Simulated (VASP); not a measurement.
# Li2Hg: single point with r2SCAN

Li2Hg:

```
Hg Li
1.0
     0.00000    3.07400    3.07400
     3.07400    0.00000    3.07400
     3.07400    3.07400    0.00000
Hg Li
1 2
Direct
  0.00000 0.00000 0.00000
  0.25000 0.25000 0.25000
  0.75000 0.75000 0.75000
```

```yaml
Program: VASP 6.6.1
Task: single point
Functional: r2SCAN
Potentials_or_basis: VASP PAW PBE potentials, release 64 (Hg, Li_sv)
Cutoff: 830 eV
k_mesh: 5 × 5 × 5
Occupations: fermi-dirac, width 0.1 eV
Spin: no spin polarisation
Dipole_correction: no
Further_INCAR_settings: ALGO = Normal; EDIFF = 1e-06; NBANDS = 16
```

| Item | Value |
| --- | --- |
| Pressure | 2.9 GPa |
| Band gap on the k mesh | zero (bands 9 and 10 overlap by 5.41 eV) |

Levels at points of the mesh, in eV from the Fermi level:
| k point | band 7 | band 8 | band 9 | band 10 | band 11 | band 12 |
| --- | --- | --- | --- | --- | --- | --- |
| (0.00, 0.00, 0.00) | -7.82 | -7.24 | 4.83 | 4.83 | 4.83 | 6.33 |

Run time: 2.5 min on 1 thread of Intel Xeon 8481C, on a shared host, peak memory 0.29 GiB.

Caveat: the PAW data sets were made with another functional, which shifts forces and pressure a little; spin-orbit coupling is left out, which moves the levels of the heavy elements.
